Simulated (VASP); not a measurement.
# ScHO2 (P6_3/mmc) in VASP: single point with LDA

Aim: the single point of ScHO2 with LDA.

All numbers are computed with VASP 6.6.1; they aren't measurements. Logs are shortened: lines on timing, memory, paths and dates and some standing lists are left out, and cuts for length are marked.

## (1) The cell of the first run

It takes space group P6_3/mmc (No. 194, hexagonal). Conventional cell: a = 3.234 Å, b = 3.234 Å, c = 9.062 Å, α = 90.00°, β = 90.00°, γ = 120.00°. Sc (site symmetry -3m) has 6 O at 2.14 Å within 2.8 Å. Within 1.6 Å of H (site symmetry -6m2) lie 2 O at 1.22 Å. Within 1.6 Å of O (site symmetry 3m) lie 1 H at 1.22 Å.

## (2) Single point, LDA

The input, INCAR:

```
PREC = Accurate
ENCUT = 600
EDIFF = 1E-6
ISMEAR = 0
SIGMA = 0.1
LREAL = F
LASPH = T
NELM = 120
ALGO = Normal
ISIF = 2
LWAVE = F
LCHARG = F
GGA = CA
NBANDS = 34
GGA_COMPAT = F
```

The input, KPOINTS:

```
Automatic mesh
0
Gamma
  6 6 2
```

The input, POSCAR:

```
ScHO2
1.0
    3.2335320624      0.0000000000      0.0000000000
   -1.6167660312      2.8003209100      0.0000000000
    0.0000000000      0.0000000000      9.0621260000
Sc H O
2 2 4
Direct
    0.0000000000      0.0000000000      0.5000000000
    0.0000000000      0.0000000000      0.0000000000
    0.6666666700      0.3333333300      0.7500000000
    0.3333333300      0.6666666700      0.2500000000
    0.6666666700      0.3333333300      0.6155880000
    0.6666666700      0.3333333300      0.8844120000
    0.3333333300      0.6666666700      0.1155880000
    0.3333333300      0.6666666700      0.3844120000
```

Potentials or basis: VASP PAW LDA potentials, release 64 (Sc_sv, H, O).

Started as:

```
$ cat potpaw_LDA.64/Sc_sv/POTCAR potpaw_LDA.64/H/POTCAR potpaw_LDA.64/O/POTCAR > POTCAR
$ mpirun -np 1 vasp_std > vasp.out
```

OUTCAR:

```text
PREC = Accurate
   ENCUT = 600
   EDIFF = 1E-6
   ISMEAR = 0
   LREAL = F
   LASPH = T
   NELM = 120
   ISIF = 2
   GGA = CA

 ion  position               nearest neighbor table
   1  0.000  0.000  0.500-   5 2.14   8 2.14   5 2.14   8 2.14   5 2.14   8 2.14
   2  0.000  0.000  0.000-   6 2.14   7 2.14   6 2.14   7 2.14   6 2.14   7 2.14
   3  0.667  0.333  0.750-   5 1.22   6 1.22
   4  0.333  0.667  0.250-   7 1.22   8 1.22
   5  0.667  0.333  0.616-   3 1.22   1 2.14   1 2.14   1 2.14
   6  0.667  0.333  0.884-   3 1.22   2 2.14   2 2.14   2 2.14
   7  0.333  0.667  0.116-   4 1.22   2 2.14   2 2.14   2 2.14
   8  0.333  0.667  0.384-   4 1.22   1 2.14   1 2.14   1 2.14

  LATTYP: Found a hexagonal cell.
 ALAT       =     3.2335320624
 C/A-ratio  =     2.8025471296

  Lattice vectors:

 A1 = (   3.2335320624,   0.0000000000,   0.0000000000)
 A2 = (  -1.6167660312,   2.8003209100,   0.0000000000)
 A3 = (   0.0000000000,   0.0000000000,   9.0621260000)

Analysis of symmetry for initial positions (statically):
=====================================================================
 Subroutine PRICEL returns:
 Original cell was already a primitive cell.

 Routine SETGRP: Setting up the symmetry group for a
 hexagonal supercell.

 Subroutine GETGRP returns: Found 24 space group operations
 (whereof 12 operations were pure point group operations)
 out of a pool of 24 trial point group operations.

The static configuration has the point symmetry D_3d.
 The point group associated with its full space group is D_6h.

Analysis of symmetry for dynamics (positions and initial velocities):
=====================================================================
 Subroutine PRICEL returns:
 Original cell was already a primitive cell.

 Routine SETGRP: Setting up the symmetry group for a
 hexagonal supercell.

 Subroutine GETGRP returns: Found 24 space group operations
 (whereof 12 operations were pure point group operations)
 out of a pool of 24 trial point group operations.

The dynamic configuration has the point symmetry D_3d.
 The point group associated with its full space group is D_6h.

 Subroutine INISYM returns: Found 24 space group operations
 (whereof 12 operations are pure point group operations),
 and found     1 'primitive' translations

----------------------------------------------------------------------------------------

                                     Primitive cell

  volume of cell :      82.0569

  direct lattice vectors                    reciprocal lattice vectors
     3.233532062  0.000000000  0.000000000     0.309259343  0.178550965  0.000000000
    -1.616766031  2.800320910  0.000000000     0.000000000  0.357101929  0.000000000
     0.000000000  0.000000000  9.062126000     0.000000000  0.000000000  0.110349382

  length of vectors
     3.233532062  3.233532062  9.062126000     0.357101929  0.357101929  0.110349382

  position of ions in fractional coordinates (direct lattice)
     0.000000000  0.000000000  0.500000000
     0.000000000  0.000000000  0.000000000
     0.666666670  0.333333330  0.750000000
     0.333333330  0.666666670  0.250000000
     0.666666670  0.333333330  0.615588000
     0.666666670  0.333333330  0.884412000
     0.333333330  0.666666670  0.115588000
     0.333333330  0.666666670  0.384412000

  ion indices of the primitive-cell ions
   primitive index   ion index
                 1           1
                 2           2
                 3           3
                 4           4
                 5           5
                 6           6
                 7           7
                 8           8

----------------------------------------------------------------------------------------

 KPOINTS: Automatic mesh

Automatic generation of k-mesh.
 Grid dimensions read from file:
 generate k-points for:    6    6    2

 Generating k-lattice:

  Cartesian coordinates                     Fractional coordinates (reciprocal lattice)
     0.051543224  0.029758494  0.000000000     0.166666667  0.000000000  0.000000000
     0.000000000  0.059516988  0.000000000     0.000000000  0.166666667  0.000000000
     0.000000000  0.000000000  0.055174691     0.000000000  0.000000000  0.500000000

  Length of vectors
     0.059516988  0.059516988  0.055174691

  Shift w.r.t. Gamma in fractional coordinates (k-lattice)
     0.000000000  0.000000000  0.000000000

 Subroutine IBZKPT returns following result:
 ===========================================

 Found     14 irreducible k-points:

 Following reciprocal coordinates:
            Coordinates               Weight
  0.000000  0.000000  0.000000      1.000000
  0.166667 -0.000000  0.000000      6.000000
  0.333333 -0.000000  0.000000      6.000000
  0.500000  0.000000  0.000000      3.000000
  0.166667  0.166667  0.000000      6.000000
  0.333333  0.166667  0.000000     12.000000
  0.333333  0.333333  0.000000      2.000000
  0.000000  0.000000  0.500000      1.000000
  0.166667 -0.000000  0.500000      6.000000
  0.333333 -0.000000  0.500000      6.000000
  0.500000  0.000000  0.500000      3.000000
  0.166667  0.166667  0.500000      6.000000
  0.333333  0.166667  0.500000     12.000000
  0.333333  0.333333  0.500000      2.000000
   k-points           NKPTS =     14   k-points in BZ     NKDIM =     14   number of bands    NBANDS=     34
   number of dos      NEDOS =    301   number of ions     NIONS =      8
   total plane-waves  NPLWV =  56448
   dimension x,y,z NGX =    28 NGY =   28 NGZ =   72
   dimension x,y,z NGXF=    56 NGYF=   56 NGZF=  144
   ions per type =               2   2   4
   NGX,Y,Z   is equivalent  to a cutoff of  14.40, 14.40, 13.21 a.u.
   NGXF,Y,Z  is equivalent  to a cutoff of  28.79, 28.79, 26.42 a.u.
 SYSTEM =  unknown system
   PREC   = accura    normal or accurate (medium, high low for compatibility)
   ISTART =      0    job   : 0-new  1-cont  2-samecut
   ICHARG =      2    charge: 1-file 2-atom 10-const
   ISPIN  =      1    spin polarized calculation?
   LNONCOLLINEAR =      F non collinear calculations
   LSORBIT =      F    spin-orbit coupling
   LASPH  =      T    aspherical Exc in radial PAW
   ENCUT  =  600.0 eV  44.10 Ry    6.64 a.u.   6.46  6.46 18.10*2*pi/ulx,y,z
   NELM   =    120;   NELMIN=  2; NELMDL= -5     # of ELM steps
   EDIFF  = 0.1E-05   stopping-criterion for ELM
   LREAL  =      F    real-space projection
   EDIFFG = 0.1E-04   stopping-criterion for IOM
   NSW    =      0    number of steps for IOM
   IBRION =     -1    ionic relax: 0-MD 1-quasi-New 2-CG
   NFREE  =      0    steps in history (QN), initial steepest desc. (CG)
   ISIF   =      2    stress and relaxation
   ISYM   =      2    0-nonsym 1-usesym 2-fastsym
   POTIM  = 0.5000    time-step for ionic-motion
   TEBEG  =    0.0;   TEEND  =   0.0 temperature during run
   PSTRESS=    0.0 pullay stress
   NELECT =      48.0000    total number of electrons
   NUPDOWN=      -1.0000    fix difference up-down
   EMIN   =  10.00;   EMAX   =-10.00  energy-range for DOS
   EFERMI =   0.00;   METHOD = LEGACY
   ISMEAR =     0;   SIGMA  =   0.10  broadening in eV -4-tet -1-fermi 0-gaus
   EFERMI_NEDOS =   21; number of points for ismear=-14 and -15
   IALGO  =     38    algorithm
   IMIX   =      4    mixing-type and parameters
     AMIX     =   0.40;   BMIX     =  1.00
     AMIX_MAG =   1.60;   BMIX_MAG =  1.00
  volume/ion in A,a.u.               =      10.26        69.22
  Fermi-wavevector in a.u.,A,eV,Ry     =   1.369147  2.587314 25.505001  1.874565
  Thomas-Fermi vector in A             =   2.495049
   LORBIT       =      0    0 simple, 1 ext, 2 COOP (PROOUT), +10 PAW based schemes
   GGA     = CA    functional components
   LHFCALC =     F    Hartree Fock is set to
   AEXX    =    0.0000 exact exchange contribution
   IVDW    =     0    specifies the selected vdW correction
   LEPSILON=     F    determine dielectric tensor
   LRPA    =     F    only Hartree local field effects (RPA)
 non-spin polarized calculation
 Gauss-broadening in eV      SIGMA  =   0.10
  energy-cutoff  :      600.00
  volume of cell :       82.06
 maximum number of plane-waves:      2768
 NGX is ok and might be reduce to    28

 number of electron      47.9999996 magnetization

 Free energy of the ion-electron system (eV)
  ---------------------------------------------------
  ext. energy  EPLUGINS =         0.00000000
  ---------------------------------------------------
  free energy    TOTEN  =       -64.63410299 eV

  energy without entropy =      -64.63410299  energy(sigma->0) =      -64.63410299

 E-fermi :   1.5866     XC(G=0): -10.7236

 val. band max:        1.0504484533   @ k =   0.1667  -0.0000   0.0000
 cond. band min:       4.6092245870   @ k =   0.5000   0.0000   0.0000
 fundamental gap:      3.5587761337
 Fermi energy:         1.5865763967

 k-point     1 :       0.0000    0.0000    0.0000
  band No.  band energies     occupation
      1     -45.6973      2.00000
      2     -45.6970      2.00000
      3     -24.8295      2.00000
      4     -24.8093      2.00000
      5     -24.4688      2.00000
      6     -24.4688      2.00000
[... 26 lines left out ...]
     33       8.5628      0.00000
     34       8.6683      0.00000

 k-point     2 :       0.1667   -0.0000    0.0000
  band No.  band energies     occupation
      1     -45.6822      2.00000
      2     -45.6819      2.00000
      3     -24.7900      2.00000
      4     -24.7730      2.00000
      5     -24.6226      2.00000
      6     -24.6195      2.00000
[... 26 lines left out ...]
     33       8.5394      0.00000
     34       8.5438      0.00000
[... 405 lines left out ...]
     33       8.5617      0.00000
     34       8.5617      0.00000

 k-point    14 :       0.3333    0.3333    0.5000
  band No.  band energies     occupation
      1     -45.6289      2.00000
      2     -45.6289      2.00000
      3     -24.8591      2.00000
      4     -24.8591      2.00000
      5     -24.8545      2.00000
      6     -24.8545      2.00000
[... 26 lines left out ...]
     33       8.4527      0.00000
     34       8.4527      0.00000

------------------------ aborting loop because EDIFF is reached ----------------------------------------

  FORCE on cell =-STRESS in cart. coord.  units (eV):
  Direction    XX          YY          ZZ          XY          YZ          ZX
  --------------------------------------------------------------------------------------
  -------------------------------------------------------------------------------------
  Total       -4.7714382     -4.7714382     -4.0113669      0.0000000     -0.0000000      0.0000000
  in kB      -93.1632893    -93.1632893    -78.3227443      0.0000000     -0.0000000      0.0000000
  external PRESSURE =     -88.2164409 kB  Pullay stress =       0.0000000 kB

 VOLUME and BASIS-vectors are now :
 -----------------------------------------------------------------------------
  energy-cutoff  :      600.00
  volume of cell :       82.06
      direct lattice vectors                 reciprocal lattice vectors
     3.233532062  0.000000000  0.000000000     0.309259343  0.178550965  0.000000000
    -1.616766031  2.800320910  0.000000000     0.000000000  0.357101929  0.000000000
     0.000000000  0.000000000  9.062126000     0.000000000  0.000000000  0.110349382

 POSITION                                       TOTAL-FORCE (eV/Angst)
 -----------------------------------------------------------------------------------
      0.00000      0.00000      4.53106         0.000000      0.000000      0.000000
      0.00000      0.00000      0.00000         0.000000      0.000000      0.000000
      1.61677      0.93344      6.79659         0.000000      0.000000      0.000000
     -0.00000      1.86688      2.26553         0.000000      0.000000      0.000000
      1.61677      0.93344      5.57854        -0.000000     -0.000000     -0.420135
      1.61677      0.93344      8.01465        -0.000000     -0.000000      0.420135
     -0.00000      1.86688      1.04747        -0.000000      0.000000     -0.420135
     -0.00000      1.86688      3.48359         0.000000     -0.000000      0.420135
 -----------------------------------------------------------------------------------
    total drift:                                0.000000      0.000000      0.000000

  FREE ENERGIE OF THE ION-ELECTRON SYSTEM (eV)
  ---------------------------------------------------
  free  energy   TOTEN  =       -64.6341029877 eV

  energy  without entropy=      -64.6341029877  energy(sigma->0) =      -64.63410299
```

It took 62 s on 1 thread of Intel Xeon 8481C, shared host; peak memory 0.21 GiB.

What came out:

```
Free energy            : -64.6341 eV
Pressure               : -8.8 GPa
Largest force          : 0.420 eV/Å
Band gap on the k mesh : 3.56 eV (least direct gap 3.95 eV)
```

Forces in eV/Å, atoms in the order of the input:
```
Sc   0.000  0.000  0.000
Sc   0.000  0.000  0.000
H    0.000  0.000  0.000
H    0.000  0.000  0.000
O    0.000  0.000 -0.420
O    0.000  0.000  0.420
O    0.000  0.000 -0.420
O    0.000  0.000  0.420
```

Caveat: the cell stands under tension.
